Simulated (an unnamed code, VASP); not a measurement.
SnSe2 in VASP and in the unnamed code

File INCAR:

```
PREC     = Accurate       # precision mode
ENCUT    = 520            # plane-wave cutoff, eV
EDIFF    = 1E-7           # SCF threshold, eV
ISMEAR   = 0              # smearing method
SIGMA    = 0.01           # smearing width, eV
LREAL    = F              # projectors in reciprocal space
LASPH    = T              # aspherical terms in the spheres
NELM     = 100            # most SCF steps
ALGO     = Normal         # electronic algorithm
ISIF     = 2              # what is computed and relaxed
LWAVE    = F              # write WAVECAR
LCHARG   = F              # write CHGCAR
LDIPOL   = T            
IDIPOL   = 3            
DIPOL    = 0.5 0.5 0.299
NBANDS   = 20             # bands
```

Contents of KPOINTS:

```
regular mesh
0
Gamma
  12 12 1
```

File POSCAR:

```
SnSe2
1.0
    3.8351933202      0.0000000000      0.0000000000
   -1.9175966601      3.3213748437      0.0000000000
    0.0000000000      0.0000000000     30.0650267632
Sn Se
1 2
Direct
    0.0000000000      0.0000000000      0.2993511388
    0.3333333333      0.6666666667      0.3516920135
    0.6666666667      0.3333333333      0.2470102641
```

Input for the unnamed code:

```yaml
crystal:
  lattice:
    - [3.8351933202, 0.0, 0.0]
    - [-1.9175966601, 3.3213748437, 0.0]
    - [0.0, 0.0, 30.0650267632]
  atoms:
    - { symbol: Sn, position: [0.0, 0.0, 0.2993511388] }
    - { symbol: Se, position: [0.3333333333, 0.6666666667, 0.3516920135] }
    - { symbol: Se, position: [0.6666666667, 0.3333333333, 0.2470102641] }
  periodic: [true, true, false]
kpoints:
  mp_grid: { grid: [12, 12, 1] }
  band_path:
    path:
      - [0.0, 0.0, 0.0]
      - [0.5, 0.0, 0.0]
      - [0.3333333333, 0.3333333333, 0.0]
      - [0.0, 0.130208, 0.0]
      - [0.0, 0.5, 0.0]
    npoints: 1
hamiltonian:
  xc: lda
scf:
  occupations: { method: fixed }
  n_extra_bands: 4
output:
  forces: true
  stress: true
  eigenvalues: true
```

Alike in both runs: task single point; functional LDA; k mesh 12 × 12 × 1; no spin polarisation.

```csv
,VASP,unnamed code
version,VASP 6.6.1,unnamed code
potentials or method,"VASP PAW LDA potentials, release 64 (Sn_d, Se)","plane waves, PAW"
plane-wave cutoff (eV),520,420
occupations,"gaussian, width 0.01 eV",fixed
valence electrons in the cell,26,46
```

The unnamed code gave:

* gap on the k mesh at the Fermi level (eV): 0.72
* rms of the force components (eV/Å): 0.078

Problem. Estimate VASP's values.

Solution. gap on the k mesh at the Fermi level (eV): 0.73; rms of the force components (eV/Å): 0.066.

LDA's correlation is that of Perdew and Zunger in VASP and of Perdew and Wang (1992) in the unnamed code. Atom by atom the forces differ by 0.012 eV/Å (rms over components). VASP's potentials hold 26 valence electrons a cell and the unnamed code's 46, so a difference there can come from the potentials and not from the codes.

Cost of the runs:

|  | VASP | unnamed code |
| --- | --- | --- |
| wall time | not given | 7.2 s |
| run on | 1 core | 2 threads |
| processor | Intel Xeon 6975P-C (Granite Rapids) | AMD EPYC 7R13 (Zen 3) |
| launch command | `mpirun -np 1 vasp_std > vasp.out` | `dft run input.yaml --threads 2 --pin off --max-ram 29491MiB --backend cpu --events-out ev --progress --plain --runs-dir out` |

Each run was timed once on a shared host, so it is rough. A run may also have computed things that aren't shown. The unnamed code was a development build. These times show the scale of the cost.
